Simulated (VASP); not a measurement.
# NiO2 (P-3m1) in VASP: a series of runs

The runs below take NiO2 through single point, with PBEsol.

Program: VASP 6.6.1. These are calculated values, not measurements. Logs are shortened: lines on timing, memory, paths and dates and some standing lists are left out, and cuts for length are marked.

### Step 1. The cell of the first run

It takes space group P-3m1 (No. 164, trigonal). Conventional cell: a = 2.748 Å, b = 2.748 Å, c = 5.104 Å, α = 90.00°, β = 90.00°, γ = 120.00°. Within 2.3 Å of Ni (site symmetry -3m) lie 6 O at 1.73 Å. O (site symmetry 3m) has 3 Ni at 1.73 Å and 3 O at 2.12 Å within 2.3 Å.

### Step 2. Single point, PBEsol

INCAR reads:

```
SYSTEM = NiO2
  ALGO = Normal
  EDIFF = 1E-6
  ENCUT = 700
  GGA = PS
  GGA_COMPAT = .FALSE.
  ISIF = 2
  ISMEAR = 0
  LASPH = .TRUE.
  LCHARG = .FALSE.
  LREAL = .FALSE.
  LWAVE = .FALSE.
  NBANDS = 22
  NELM = 120
  PREC = Accurate
  SIGMA = 0.05
```

KPOINTS reads:

```
k-points
0
G
  12 12 6
  0 0 0
```

POSCAR reads:

```
NiO2
1.0
    2.7478231521      0.0000000000      0.0000000000
   -1.3739115761      2.3796846548      0.0000000000
    0.0000000000      0.0000000000      5.1043562873
Ni O
1 2
Direct
    0.0000000000      0.0000000000      0.5000000000
    0.6666666667      0.3333333333      0.6373845568
    0.3333333333      0.6666666667      0.3626154432
```

Potentials or basis: VASP PAW PBE potentials, release 64 (Ni_sv_GW, O).

Started as:

```console
$ cat potpaw_PBE.64/Ni_sv_GW/POTCAR potpaw_PBE.64/O/POTCAR > POTCAR
$ mpirun -np 1 vasp_std > vasp.out
```

OUTCAR:

```text
SYSTEM = NiO2
   EDIFF = 1E-6
   ENCUT = 700
   GGA = PS
   ISIF = 2
   ISMEAR = 0
   LASPH = .TRUE.
   LREAL = .FALSE.
   NELM = 120
   PREC = Accurate

 ion  position               nearest neighbor table
   1  0.000  0.000  0.500-   2 1.73   3 1.73   2 1.73   3 1.73   2 1.73   3 1.73
   2  0.667  0.333  0.637-   1 1.73   1 1.73   1 1.73
   3  0.333  0.667  0.363-   1 1.73   1 1.73   1 1.73

  LATTYP: Found a hexagonal cell.
 ALAT       =     2.7478231521
 C/A-ratio  =     1.8576000000

  Lattice vectors:

 A1 = (   2.7478231521,   0.0000000000,   0.0000000000)
 A2 = (  -1.3739115761,   2.3796846548,   0.0000000000)
 A3 = (   0.0000000000,   0.0000000000,   5.1043562873)

Analysis of symmetry for initial positions (statically):
=====================================================================
 Subroutine PRICEL returns:
 Original cell was already a primitive cell.

 Routine SETGRP: Setting up the symmetry group for a
 hexagonal supercell.

 Subroutine GETGRP returns: Found 12 space group operations
 (whereof 12 operations were pure point group operations)
 out of a pool of 24 trial point group operations.

The static configuration has the point symmetry D_3d.

Analysis of symmetry for dynamics (positions and initial velocities):
=====================================================================
 Subroutine PRICEL returns:
 Original cell was already a primitive cell.

 Routine SETGRP: Setting up the symmetry group for a
 hexagonal supercell.

 Subroutine GETGRP returns: Found 12 space group operations
 (whereof 12 operations were pure point group operations)
 out of a pool of 24 trial point group operations.

The dynamic configuration has the point symmetry D_3d.

 Subroutine INISYM returns: Found 12 space group operations
 (whereof 12 operations are pure point group operations),
 and found     1 'primitive' translations

----------------------------------------------------------------------------------------

                                     Primitive cell

  volume of cell :      33.3771

  direct lattice vectors                    reciprocal lattice vectors
     2.747823152  0.000000000  0.000000000     0.363924439  0.210111873  0.000000000
    -1.373911576  2.379684655  0.000000000     0.000000000  0.420223746  0.000000000
     0.000000000  0.000000000  5.104356287     0.000000000  0.000000000  0.195911089

  length of vectors
     2.747823152  2.747823152  5.104356287     0.420223746  0.420223746  0.195911089

  position of ions in fractional coordinates (direct lattice)
     0.000000000  0.000000000  0.500000000
     0.666666667  0.333333333  0.637384557
     0.333333333  0.666666667  0.362615443

  ion indices of the primitive-cell ions
   primitive index   ion index
                 1           1
                 2           2
                 3           3

----------------------------------------------------------------------------------------

 KPOINTS: k-points

Automatic generation of k-mesh.
 Grid dimensions read from file:
 generate k-points for:   12   12    6

 Generating k-lattice:

  Cartesian coordinates                     Fractional coordinates (reciprocal lattice)
     0.030327037  0.017509323  0.000000000     0.083333333  0.000000000  0.000000000
     0.000000000  0.035018646  0.000000000     0.000000000  0.083333333  0.000000000
     0.000000000  0.000000000  0.032651848     0.000000000  0.000000000  0.166666667

  Length of vectors
     0.035018646  0.035018646  0.032651848

  Shift w.r.t. Gamma in fractional coordinates (k-lattice)
     0.000000000  0.000000000  0.000000000

 Subroutine IBZKPT returns following result:
 ===========================================

 Found    100 irreducible k-points:

 Following reciprocal coordinates:
            Coordinates               Weight
  0.000000  0.000000  0.000000      1.000000
  0.083333 -0.000000  0.000000      6.000000
  0.166667 -0.000000  0.000000      6.000000
  0.250000 -0.000000  0.000000      6.000000
  0.333333 -0.000000  0.000000      6.000000
  0.416667  0.000000  0.000000      6.000000
[... 16 lines left out ...]
  0.166667 -0.000000  0.166667      6.000000
  0.000000  0.166667  0.166667      6.000000
 [... further k-points ...]
   k-points           NKPTS =    100   k-points in BZ     NKDIM =    100   number of bands    NBANDS=     22
   number of dos      NEDOS =    301   number of ions     NIONS =      3
   total plane-waves  NPLWV =  27648
   dimension x,y,z NGX =    24 NGY =   24 NGZ =   48
   dimension x,y,z NGXF=    48 NGYF=   48 NGZF=   96
   ions per type =               1   2
   NGX,Y,Z   is equivalent  to a cutoff of  14.52, 14.52, 15.63 a.u.
   NGXF,Y,Z  is equivalent  to a cutoff of  29.04, 29.04, 31.27 a.u.
 SYSTEM =  NiO2
   PREC   = accura    normal or accurate (medium, high low for compatibility)
   ISTART =      0    job   : 0-new  1-cont  2-samecut
   ICHARG =      2    charge: 1-file 2-atom 10-const
   ISPIN  =      1    spin polarized calculation?
   LNONCOLLINEAR =      F non collinear calculations
   LSORBIT =      F    spin-orbit coupling
   LASPH  =      T    aspherical Exc in radial PAW
   ENCUT  =  700.0 eV  51.45 Ry    7.17 a.u.   5.93  5.93 11.01*2*pi/ulx,y,z
   NELM   =    120;   NELMIN=  2; NELMDL= -5     # of ELM steps
   EDIFF  = 0.1E-05   stopping-criterion for ELM
   LREAL  =      F    real-space projection
   EDIFFG = 0.1E-04   stopping-criterion for IOM
   NSW    =      0    number of steps for IOM
   IBRION =     -1    ionic relax: 0-MD 1-quasi-New 2-CG
   NFREE  =      0    steps in history (QN), initial steepest desc. (CG)
   ISIF   =      2    stress and relaxation
   ISYM   =      2    0-nonsym 1-usesym 2-fastsym
   POTIM  = 0.5000    time-step for ionic-motion
   TEBEG  =    0.0;   TEEND  =   0.0 temperature during run
   PSTRESS=    0.0 pullay stress
   NELECT =      30.0000    total number of electrons
   NUPDOWN=      -1.0000    fix difference up-down
   EMIN   =  10.00;   EMAX   =-10.00  energy-range for DOS
   EFERMI =   0.00;   METHOD = LEGACY
   ISMEAR =     0;   SIGMA  =   0.05  broadening in eV -4-tet -1-fermi 0-gaus
   EFERMI_NEDOS =   21; number of points for ismear=-14 and -15
   IALGO  =     38    algorithm
   IMIX   =      4    mixing-type and parameters
     AMIX     =   0.40;   BMIX     =  1.00
     AMIX_MAG =   1.60;   BMIX_MAG =  1.00
  volume/ion in A,a.u.               =      11.13        75.08
  Fermi-wavevector in a.u.,A,eV,Ry     =   1.579909  2.985596 33.961690  2.496114
  Thomas-Fermi vector in A             =   2.680217
   LORBIT       =      0    0 simple, 1 ext, 2 COOP (PROOUT), +10 PAW based schemes
   GGA     = PS    functional components
   LHFCALC =     F    Hartree Fock is set to
   AEXX    =    0.0000 exact exchange contribution
   IVDW    =     0    specifies the selected vdW correction
   LEPSILON=     F    determine dielectric tensor
   LRPA    =     F    only Hartree local field effects (RPA)
 non-spin polarized calculation
 Gauss-broadening in eV      SIGMA  =   0.05
  energy-cutoff  :      700.00
  volume of cell :       33.38
 maximum number of plane-waves:      1422
   NGX = 11   NGY = 11   NGZ = 23

 number of electron      30.0000011 magnetization

 Free energy of the ion-electron system (eV)
  ---------------------------------------------------
  ext. energy  EPLUGINS =         0.00000000
  ---------------------------------------------------
  free energy    TOTEN  =       -18.32357402 eV

  energy without entropy =      -18.32357402  energy(sigma->0) =      -18.32357402

 E-fermi :   2.7807     XC(G=0): -10.1494

 val. band max:        2.2771238048   @ k =   0.0000   0.0000   0.5000
 cond. band min:       3.2493613021   @ k =   0.3333  -0.0000   0.3333
 fundamental gap:      0.9722374973
 Fermi energy:         2.7807421183

 k-point     1 :       0.0000    0.0000    0.0000
  band No.  band energies     occupation
      1    -102.5360      2.00000
      2     -63.3086      2.00000
      3     -63.3086      2.00000
      4     -62.5304      2.00000
      5     -20.0986      2.00000
      6     -15.2071      2.00000
[... 14 lines left out ...]
     21      20.1394      0.00000
     22      21.7401      0.00000

 k-point     2 :       0.0833   -0.0000    0.0000
  band No.  band energies     occupation
      1    -102.5358      2.00000
      2     -63.3142      2.00000
      3     -63.3100      2.00000
      4     -62.5298      2.00000
      5     -19.9772      2.00000
      6     -15.2849      2.00000
[... 14 lines left out ...]
     21      20.2906      0.00000
     22      21.1399      0.00000

 k-point     3 :       0.1667   -0.0000    0.0000
  band No.  band energies     occupation
      1    -102.5345      2.00000
      2     -63.3291      2.00000
      3     -63.3136      2.00000
      4     -62.5280      2.00000
      5     -19.6271      2.00000
      6     -15.5017      2.00000
[... 14 lines left out ...]
     21      19.9626      0.00000
     22      20.6485      0.00000

 k-point     4 :       0.2500   -0.0000    0.0000
  band No.  band energies     occupation
      1    -102.5327      2.00000
      2     -63.3495      2.00000
      3     -63.3184      2.00000
      4     -62.5253      2.00000
      5     -19.0918      2.00000
      6     -15.8176      2.00000
[... 14 lines left out ...]
     21      18.9493      0.00000
     22      20.4570      0.00000

 k-point     5 :       0.3333   -0.0000    0.0000
  band No.  band energies     occupation
      1    -102.5308      2.00000
      2     -63.3698      2.00000
      3     -63.3232      2.00000
      4     -62.5226      2.00000
      5     -18.4450      2.00000
      6     -16.1933      2.00000
[... 417 lines left out ...]
 k-point    22 :       0.0000    0.0833    0.1667
  band No.  band energies     occupation
      1    -102.5358      2.00000
      2     -63.3142      2.00000
      3     -63.3100      2.00000
      4     -62.5298      2.00000
      5     -19.9753      2.00000
      6     -15.2911      2.00000
[... 14 lines left out ...]
     21      20.7923      0.00000
     22      21.3794      0.00000

 k-point    23 :       0.1667   -0.0000    0.1667
  band No.  band energies     occupation
      1    -102.5344      2.00000
      2     -63.3291      2.00000
      3     -63.3135      2.00000
      4     -62.5279      2.00000
      5     -19.6254      2.00000
      6     -15.5064      2.00000
[... 14 lines left out ...]
     21      19.9904      0.00000
     22      21.4277      0.00000

 k-point    24 :       0.0000    0.1667    0.1667
  band No.  band energies     occupation
      1    -102.5344      2.00000
      2     -63.3291      2.00000
      3     -63.3136      2.00000
      4     -62.5279      2.00000
      5     -19.6253      2.00000
      6     -15.5067      2.00000
[... 14 lines left out ...]
     21      19.7029      0.00000
     22      21.2891      0.00000

 [... further k-points ...]

------------------------ aborting loop because EDIFF is reached ----------------------------------------

  FORCE on cell =-STRESS in cart. coord.  units (eV):
  Direction    XX          YY          ZZ          XY          YZ          ZX
  --------------------------------------------------------------------------------------
  -------------------------------------------------------------------------------------
  Total       11.4972033     11.4972033      8.2673445     -0.0000000      0.0000000      0.0000000
  in kB      551.8913972    551.8913972    396.8509734     -0.0000000      0.0000000      0.0000000
  external PRESSURE =     500.2112559 kB  Pullay stress =       0.0000000 kB

 VOLUME and BASIS-vectors are now :
 -----------------------------------------------------------------------------
  energy-cutoff  :      700.00
  volume of cell :       33.38
      direct lattice vectors                 reciprocal lattice vectors
     2.747823152  0.000000000  0.000000000     0.363924439  0.210111873  0.000000000
    -1.373911576  2.379684655  0.000000000     0.000000000  0.420223746  0.000000000
     0.000000000  0.000000000  5.104356287     0.000000000  0.000000000  0.195911089

 POSITION                                       TOTAL-FORCE (eV/Angst)
 -----------------------------------------------------------------------------------
      0.00000      0.00000      2.55218         0.000000      0.000000      0.000000
      1.37391      0.79323      3.25344         0.000000      0.000000      6.045348
     -0.00000      1.58646      1.85092        -0.000000      0.000000     -6.045348
 -----------------------------------------------------------------------------------
    total drift:                                0.000000      0.000000      0.000000

  FREE ENERGIE OF THE ION-ELECTRON SYSTEM (eV)
  ---------------------------------------------------
  free  energy   TOTEN  =       -18.3235740185 eV

  energy  without entropy=      -18.3235740185  energy(sigma->0) =      -18.32357402
```

Run time: 1.7 min. Hardware: 1 thread of Intel Xeon Platinum 8259CL at 2.50GHz (Skylake/Cascade Lake), shared host; peak memory 0.27 GiB.

Results:

```yaml
Free_energy: -18.3236 eV
Pressure: 50.0 GPa
Largest_force: 6.045 eV/Å
Band_gap_on_the_k_mesh: 0.97 eV (least direct gap 1.59 eV)
```

Forces in eV/Å, atoms in the order of the input:
```
Ni   0.000  0.000  0.000
O    0.000  0.000  6.045
O    0.000  0.000 -6.045
```

Caveat: the stress differs along the axes, from 40 to 55 GPa; the PAW data sets were made with another functional, which shifts forces and pressure a little; the run has no spin polarisation. Spin polarisation is off, so any magnetic state and its effect on volume and gap are missing.

### Step 3. Single point, PBEsol

This run uses another cell than the first one, of the same volume but with other edges.

INCAR reads:

```
SYSTEM = NiO2
ALGO     = Normal         ! electronic algorithm
EDIFF    = 1E-6           ! SCF threshold, eV
ENCUT    = 700            ! plane-wave cutoff, eV
GGA      = PS             ! functional
GGA_COMPAT= .False.      
ISIF     = 2              ! what is computed and relaxed
ISMEAR   = 0              ! smearing method
LASPH    = .True.         ! aspherical terms in the spheres
LCHARG   = .False.        ! write CHGCAR
LREAL    = .False.        ! projectors in reciprocal space
LWAVE    = .False.        ! write WAVECAR
NBANDS   = 22             ! bands
NELM     = 120            ! most SCF steps
PREC     = Accurate       ! precision mode
SIGMA    = 0.05           ! smearing width, eV
```

KPOINTS reads:

```
k-points
0
Gamma
  12 12 6
  0 0 0
```

POSCAR reads:

```
NiO2
1.0
    2.8624235356      0.0000000000      0.0000000000
   -1.4312117678      2.4789314982      0.0000000000
    0.0000000000      0.0000000000      4.7038205961
Ni O
1 2
Direct
    0.0000000000      0.0000000000      0.5000000000
    0.6666666667      0.3333333333      0.6625222406
    0.3333333333      0.6666666667      0.3374777594
```

Potentials or basis: VASP PAW PBE potentials, release 64 (Ni_sv_GW, O).

Started as:

```console
$ cat potpaw_PBE.64/Ni_sv_GW/POTCAR potpaw_PBE.64/O/POTCAR > POTCAR
$ mpirun -np 1 vasp_std > vasp.out
```

Wall time 62 s (1 thread of Intel Xeon 6975P-C (Granite Rapids), shared host); peak memory 0.27 GiB.

It converged, with:

- Free energy: -19.3951 eV
- Pressure: 12.1 GPa
- Largest force: 2.590 eV/Å
- Band gap on the k mesh: 0.77 eV (least direct gap 1.22 eV)

Forces on the atoms (eV/Å):
```
Ni   0.000  0.000  0.000
O    0.000  0.000  2.590
O    0.000  0.000 -2.590
```

Stress tensor (GPa, compression positive):
```
 9.14  0.00  0.00
 0.00  9.14  0.00
 0.00  0.00 18.07
```

Levels at points of the mesh, in eV from the valence-band top:
```
           k point  band 13  band 14  band 15  band 16  band 17  band 18
(0.00, 0.00, 0.00)    -1.70    -1.53    -0.14     2.29     2.29     6.91
(0.50, 0.00, 0.00)    -2.12    -1.84    -1.12     1.19     2.31    12.00
(0.00, 0.00, 0.50)    -1.71    -1.71     0.00     2.31     2.31     8.52
(0.50, 0.00, 0.50)    -2.10    -1.53    -1.16     1.17     2.28    10.85
```

Caveat: the stress differs along the axes, from 9 to 18 GPa; the PAW data sets were made with another functional, which shifts forces and pressure a little; the run has no spin polarisation.

[end of part 1 of 2]
